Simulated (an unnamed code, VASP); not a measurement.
## Two plane-wave programs on Bi

INCAR

```
SYSTEM = Bi
  PREC = Accurate
  ENCUT = 520
  EDIFF = 1E-6
  ISMEAR = -1
  SIGMA = 0.1
  LREAL = .False.
  LASPH = .True.
  NELM = 60
  ALGO = Normal
  ISIF = 2
  LWAVE = .False.
  LCHARG = .False.
  GGA = RE
  NBANDS = 22
```

Contents of KPOINTS:

```
Automatic mesh
0
Gamma
  14 14 14
  0 0 0
```

POSCAR

```
Bi
1.0
    2.3894883616      1.3795717488      4.3242612829
   -2.3894883616      1.3795717488      4.3242612829
    0.0000000000     -2.7591434977      4.3242612829
Bi
2
Direct
    0.2318384145      0.2318384145      0.2318384145
    0.7681615855      0.7681615855      0.7681615855
```

Input for the unnamed code:

```yaml
crystal:
  lattice:
    - [2.3894883616, 1.3795717488, 4.3242612829]
    - [-2.3894883616, 1.3795717488, 4.3242612829]
    - [0.0, -2.7591434977, 4.3242612829]
  atoms:
    - { symbol: Bi, position: [0.2318384145, 0.2318384145, 0.2318384145] }
    - { symbol: Bi, position: [0.7681615855, 0.7681615855, 0.7681615855] }
hamiltonian:
  xc: revpbe
  pseudopotentials:
    kind: paw
    paw:
      Bi: "pseudopotentials/Bi.paw"
basis:
  ecutwfc: 420
  fft_grid_basis: typed
kpoints:
  mp_grid: { grid: [14, 14, 14], shift: [0, 0, 0] }
magnetization:
  spin_polarized: false
scf:
  occupations: { method: fermi_dirac, width: 0.1 }
output:
  stress: true
```

Alike in both runs: task single point; functional revPBE; k mesh 14 × 14 × 14; occupations fermi-dirac, width 0.1 eV; no spin polarisation.

|  | VASP | unnamed code |
| --- | --- | --- |
| version | VASP 6.6.1 | unnamed code |
| potentials or method | VASP PAW PBE potentials, release 64 (Bi_d) | plane waves (420 eV) with PAW, scalar-relativistic |
| plane-wave cutoff (eV) | 520 | 420 |
| valence electrons in the cell | 30 | 30 |

|  | VASP | unnamed code | unnamed code less VASP |
| --- | --- | --- | --- |
| pressure (GPa) | -3.4 | -3.3 | +0.05 |
| traceless stress, the component that is largest in VASP (GPa) | 0.52 | 0.52 | 0.000 |

VASP's potentials were made for PBE, not for revPBE.

Spin-orbit coupling is off throughout.
